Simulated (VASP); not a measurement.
# WSe2 (P6_3/mmc) in VASP: single point with PBE

Aim: the single point of WSe2 with PBE.

Program: VASP 6.6.1. These are calculated values, not measurements. Logs are shortened: lines on timing, memory, paths and dates and some standing lists are left out, and cuts for length are marked.

### 1 The cell of the first run

It takes space group P6_3/mmc (No. 194, hexagonal). The conventional cell has a = 3.299 Å, b = 3.299 Å, c = 13.028 Å, α = 90.00°, β = 90.00°, γ = 120.00°. Within 3.4 Å of W (site symmetry -6m2) lie 6 Se at 2.54 Å and 6 W at 3.30 Å. Se (site symmetry 3m) has 3 W at 2.54 Å and 7 Se at 3.30 to 3.36 Å within 3.4 Å.

### 2 Single point, PBE

The input, INCAR:

```
SYSTEM = WSe2
PREC = Accurate
ENCUT = 500
EDIFF = 1E-6
ISMEAR = -1
SIGMA = 0.0101
LREAL = .False.
LASPH = .True.
NELM = 120
ALGO = Normal
ISIF = 2
LWAVE = .False.
LCHARG = .True.
GGA = PE
LELF = .True.
LVHAR = .True.
NBANDS = 35
GGA_COMPAT = .False.
```

The input, KPOINTS:

```
Automatic mesh
0
Gamma
  9 9 2
  0 0 0
```

The input, POSCAR:

```
WSe2
1.0
    3.2990980000      0.0000000000      0.0000000000
   -1.6495490000      2.8571080000      0.0000000000
    0.0000000000      0.0000000000     13.0275180000
W Se
2 4
Direct
    0.3333300000      0.6666700000      0.2500000000
    0.6666600000      0.3333300000      0.7500000000
    0.3333300000      0.6666700000      0.6211000000
    0.6666600000      0.3333300000      0.1211000000
    0.3333300000      0.6666700000      0.8789000000
    0.6666700000      0.3333400000      0.3789000000
```

Potentials or basis: VASP PAW PBE potentials, release 64 (W_sv, Se).

Launch:

```console
cat potpaw_PBE.64/W_sv/POTCAR potpaw_PBE.64/Se/POTCAR > POTCAR
mpirun -np 1 vasp_std > vasp.out
```

OUTCAR:

```text
SYSTEM = WSe2
   PREC = Accurate
   ENCUT = 500
   EDIFF = 1E-6
   ISMEAR = -1
   LREAL = .False.
   LASPH = .True.
   NELM = 120
   ISIF = 2
   GGA = PE

 ion  position               nearest neighbor table
   1  0.333  0.667  0.250-   6 2.54   4 2.54   6 2.54   4 2.54   4 2.54   6 2.54
   2  0.667  0.333  0.750-   3 2.54   5 2.54   3 2.54   5 2.54   3 2.54   5 2.54
   3  0.333  0.667  0.621-   2 2.54   2 2.54   2 2.54
   4  0.667  0.333  0.121-   1 2.54   1 2.54   1 2.54
   5  0.333  0.667  0.879-   2 2.54   2 2.54   2 2.54
   6  0.667  0.333  0.379-   1 2.54   1 2.54   1 2.54

  LATTYP: Found a hexagonal cell.
 ALAT       =     3.2990980000
 C/A-ratio  =     3.9488120692

  Lattice vectors:

 A1 = (   3.2990980000,   0.0000000000,   0.0000000000)
 A2 = (  -1.6495490000,   2.8571080000,   0.0000000000)
 A3 = (   0.0000000000,   0.0000000000,  13.0275180000)

Analysis of symmetry for initial positions (statically):
=====================================================================
 Subroutine PRICEL returns:
 Original cell was already a primitive cell.

 Routine SETGRP: Setting up the symmetry group for a
 hexagonal supercell.

 Subroutine GETGRP returns: Found  1 space group operations
 (whereof  1 operations were pure point group operations)
 out of a pool of 24 trial point group operations.

The static configuration has the point symmetry C_1 .

Analysis of symmetry for dynamics (positions and initial velocities):
=====================================================================
 Subroutine PRICEL returns:
 Original cell was already a primitive cell.

 Routine SETGRP: Setting up the symmetry group for a
 hexagonal supercell.

 Subroutine GETGRP returns: Found  1 space group operations
 (whereof  1 operations were pure point group operations)
 out of a pool of 24 trial point group operations.

The dynamic configuration has the point symmetry C_1 .

 Subroutine INISYM returns: Found  1 space group operations
 (whereof  1 operations are pure point group operations),
 and found     1 'primitive' translations

----------------------------------------------------------------------------------------

                                     Primitive cell

  volume of cell :     122.7958

  direct lattice vectors                    reciprocal lattice vectors
     3.299098000  0.000000000  0.000000000     0.303113154  0.175002135  0.000000000
    -1.649549000  2.857108000  0.000000000     0.000000000  0.350004270  0.000000000
     0.000000000  0.000000000 13.027518000     0.000000000  0.000000000  0.076760592

  length of vectors
     3.299098000  3.299102609 13.027518000     0.350004759  0.350004270  0.076760592

  position of ions in fractional coordinates (direct lattice)
     0.333330000  0.666670000  0.250000000
     0.666660000  0.333330000  0.750000000
     0.333330000  0.666670000  0.621100000
     0.666660000  0.333330000  0.121100000
     0.333330000  0.666670000  0.878900000
     0.666670000  0.333340000  0.378900000

  ion indices of the primitive-cell ions
   primitive index   ion index
                 1           1
                 2           2
                 3           3
                 4           4
                 5           5
                 6           6

----------------------------------------------------------------------------------------

 KPOINTS: Automatic mesh

Automatic generation of k-mesh.
 Grid dimensions read from file:
 generate k-points for:    9    9    2

 Generating k-lattice:

  Cartesian coordinates                     Fractional coordinates (reciprocal lattice)
     0.033679239  0.019444682  0.000000000     0.111111111 -0.000000000  0.000000000
     0.000000000  0.038889363  0.000000000     0.000000000  0.111111111  0.000000000
     0.000000000  0.000000000  0.038380296     0.000000000  0.000000000  0.500000000

  Length of vectors
     0.038889418  0.038889363  0.038380296

  Shift w.r.t. Gamma in fractional coordinates (k-lattice)
     0.000000000  0.000000000  0.000000000

 Subroutine IBZKPT returns following result:
 ===========================================

 Found     82 irreducible k-points:

 Following reciprocal coordinates:
            Coordinates               Weight
  0.000000  0.000000  0.000000      1.000000
  0.111111 -0.000000  0.000000      2.000000
  0.000000  0.111111  0.000000      2.000000
 -0.111111  0.111111  0.000000      2.000000
  0.222222 -0.000000  0.000000      2.000000
  0.000000  0.222222  0.000000      2.000000
[... 16 lines left out ...]
  0.333333  0.111111  0.000000      2.000000
 -0.111111  0.444444  0.000000      2.000000
 [... further k-points ...]
   k-points           NKPTS =     82   k-points in BZ     NKDIM =     82   number of bands    NBANDS=     35
   number of dos      NEDOS =    301   number of ions     NIONS =      6
   total plane-waves  NPLWV =  55296
   dimension x,y,z NGX =    24 NGY =   24 NGZ =   96
   dimension x,y,z NGXF=    48 NGYF=   48 NGZF=  192
   ions per type =               2   4
   NGX,Y,Z   is equivalent  to a cutoff of  12.09, 12.09, 12.25 a.u.
   NGXF,Y,Z  is equivalent  to a cutoff of  24.19, 24.19, 24.50 a.u.
 SYSTEM =  WSe2
   PREC   = accura    normal or accurate (medium, high low for compatibility)
   ISTART =      0    job   : 0-new  1-cont  2-samecut
   ICHARG =      2    charge: 1-file 2-atom 10-const
   ISPIN  =      1    spin polarized calculation?
   LNONCOLLINEAR =      F non collinear calculations
   LSORBIT =      F    spin-orbit coupling
   LASPH  =      T    aspherical Exc in radial PAW
   ENCUT  =  500.0 eV  36.75 Ry    6.06 a.u.   6.02  6.02 23.75*2*pi/ulx,y,z
   NELM   =    120;   NELMIN=  2; NELMDL= -5     # of ELM steps
   EDIFF  = 0.1E-05   stopping-criterion for ELM
   LREAL  =      F    real-space projection
   EDIFFG = 0.1E-04   stopping-criterion for IOM
   NSW    =      0    number of steps for IOM
   IBRION =     -1    ionic relax: 0-MD 1-quasi-New 2-CG
   NFREE  =      0    steps in history (QN), initial steepest desc. (CG)
   ISIF   =      2    stress and relaxation
   ISYM   =      2    0-nonsym 1-usesym 2-fastsym
   POTIM  = 0.5000    time-step for ionic-motion
   TEBEG  =    0.0;   TEEND  =   0.0 temperature during run
   PSTRESS=    0.0 pullay stress
   NELECT =      52.0000    total number of electrons
   NUPDOWN=      -1.0000    fix difference up-down
   EMIN   =  10.00;   EMAX   =-10.00  energy-range for DOS
   EFERMI =   0.00;   METHOD = LEGACY
   ISMEAR =    -1;   SIGMA  =   0.01  broadening in eV -4-tet -1-fermi 0-gaus
   EFERMI_NEDOS =   21; number of points for ismear=-14 and -15
   IALGO  =     38    algorithm
   IMIX   =      4    mixing-type and parameters
     AMIX     =   0.40;   BMIX     =  1.00
     AMIX_MAG =   1.60;   BMIX_MAG =  1.00
  volume/ion in A,a.u.               =      20.47       138.11
  Fermi-wavevector in a.u.,A,eV,Ry     =   1.229367  2.323166 20.563061  1.511342
  Thomas-Fermi vector in A             =   2.364257
   LORBIT       =      0    0 simple, 1 ext, 2 COOP (PROOUT), +10 PAW based schemes
   GGA     = PE    functional components
   LHFCALC =     F    Hartree Fock is set to
   AEXX    =    0.0000 exact exchange contribution
   IVDW    =     0    specifies the selected vdW correction
   LEPSILON=     F    determine dielectric tensor
   LRPA    =     F    only Hartree local field effects (RPA)
 non-spin polarized calculation
  energy-cutoff  :      500.00
  volume of cell :      122.80
 maximum number of plane-waves:      3168
   NGX = 13   NGY = 13   NGZ = 47

 number of electron      51.9999994 magnetization

 Free energy of the ion-electron system (eV)
  ---------------------------------------------------
  ext. energy  EPLUGINS =         0.00000000
  ---------------------------------------------------
  free energy    TOTEN  =       -43.15371696 eV

  energy without entropy =      -43.15371696  energy(sigma->0) =      -43.15371696

 E-fermi :   6.5027     XC(G=0): -10.7050

 val. band max:        6.1456008546   @ k =   0.0000   0.0000   0.0000
 cond. band min:       7.2214165728   @ k =  -0.3333   0.2222   0.0000
 fundamental gap:      1.0758157181
 Fermi energy:         6.5027278905

 k-point     1 :       0.0000    0.0000    0.0000
  band No.  band energies     occupation
      1     -68.1885      2.00000
      2     -68.1884      2.00000
      3     -32.4248      2.00000
      4     -32.4247      2.00000
      5     -32.3057      2.00000
      6     -32.3057      2.00000
[... 27 lines left out ...]
     34       9.0592      0.00000
     35      10.5871      0.00000

 k-point     2 :       0.1111   -0.0000    0.0000
  band No.  band energies     occupation
      1     -68.1874      2.00000
      2     -68.1872      2.00000
      3     -32.4198      2.00000
      4     -32.4197      2.00000
      5     -32.3323      2.00000
      6     -32.3322      2.00000
[... 27 lines left out ...]
     34       9.1579      0.00000
     35      11.5357      0.00000

 k-point     3 :       0.0000    0.1111    0.0000
  band No.  band energies     occupation
      1     -68.1874      2.00000
      2     -68.1872      2.00000
      3     -32.4198      2.00000
      4     -32.4197      2.00000
      5     -32.3323      2.00000
      6     -32.3322      2.00000
[... 27 lines left out ...]
     34       9.1578      0.00000
     35      11.5357      0.00000
[... 723 lines left out ...]
 k-point    23 :       0.3333    0.1111    0.0000
  band No.  band energies     occupation
      1     -68.1795      2.00000
      2     -68.1793      2.00000
      3     -32.4985      2.00000
      4     -32.4984      2.00000
      5     -32.3851      2.00000
      6     -32.3850      2.00000
[... 27 lines left out ...]
     34      10.6649      0.00000
     35      11.0180      0.00000

 k-point    24 :      -0.1111    0.4444    0.0000
  band No.  band energies     occupation
      1     -68.1795      2.00000
      2     -68.1793      2.00000
      3     -32.4985      2.00000
      4     -32.4984      2.00000
      5     -32.3851      2.00000
      6     -32.3850      2.00000
[... 27 lines left out ...]
     34      10.6648      0.00000
     35      11.0180      0.00000

 [... further k-points ...]

------------------------ aborting loop because EDIFF is reached ----------------------------------------

  FORCE on cell =-STRESS in cart. coord.  units (eV):
  Direction    XX          YY          ZZ          XY          YZ          ZX
  --------------------------------------------------------------------------------------
  -------------------------------------------------------------------------------------
  Total        1.8547231      1.8548299      2.4094531      0.0000647     -0.0003886     -0.0002255
  in kB       24.1994847     24.2008772     31.4373195      0.0008447     -0.0050701     -0.0029419
  external PRESSURE =      26.6125605 kB  Pullay stress =       0.0000000 kB

 VOLUME and BASIS-vectors are now :
 -----------------------------------------------------------------------------
  energy-cutoff  :      500.00
  volume of cell :      122.80
      direct lattice vectors                 reciprocal lattice vectors
     3.299098000  0.000000000  0.000000000     0.303113154  0.175002135  0.000000000
    -1.649549000  2.857108000  0.000000000     0.000000000  0.350004270  0.000000000
     0.000000000  0.000000000 13.027518000     0.000000000  0.000000000  0.076760592

 POSITION                                       TOTAL-FORCE (eV/Angst)
 -----------------------------------------------------------------------------------
     -0.00002      1.90475      3.25688         0.000150     -0.000074      0.000006
      1.64953      0.95236      9.77064         0.000002      0.000335      0.000001
     -0.00002      1.90475      8.09139         0.000001     -0.000165     -0.057791
      1.64953      0.95236      1.57763        -0.000005      0.000157     -0.057847
     -0.00002      1.90475     11.44989        -0.000001     -0.000167      0.057785
      1.64955      0.95239      4.93613        -0.000147     -0.000085      0.057846
 -----------------------------------------------------------------------------------
    total drift:                               -0.000001      0.000001      0.000004

  FREE ENERGIE OF THE ION-ELECTRON SYSTEM (eV)
  ---------------------------------------------------
  free  energy   TOTEN  =       -43.1537169564 eV

  energy  without entropy=      -43.1537169564  energy(sigma->0) =      -43.15371696
```

Wall time 6.1 min (1 thread of Oxide Virtual Turin-like, shared host); peak memory 0.37 GiB.

What came out:

- Free energy: -43.1537 eV
- Pressure: 2.7 GPa
- Largest force: 0.058 eV/Å
- Band gap on the k mesh: 1.08 eV (least direct gap 1.51 eV)

Forces in eV/Å, atoms in the order of the input:
```
W    0.000  0.000  0.000
W    0.000  0.000  0.000
Se   0.000  0.000 -0.058
Se   0.000  0.000 -0.058
Se   0.000  0.000  0.058
Se   0.000  0.000  0.058
```

Stress tensor (GPa, compression positive):
```
2.42 0.00 0.00
0.00 2.42 0.00
0.00 0.00 3.14
```

Caveat: spin-orbit coupling is left out, which moves the levels of the heavy elements; this functional lacks dispersion, which binds layers or chains, so the pressure and a relaxed spacing across them are unreliable.
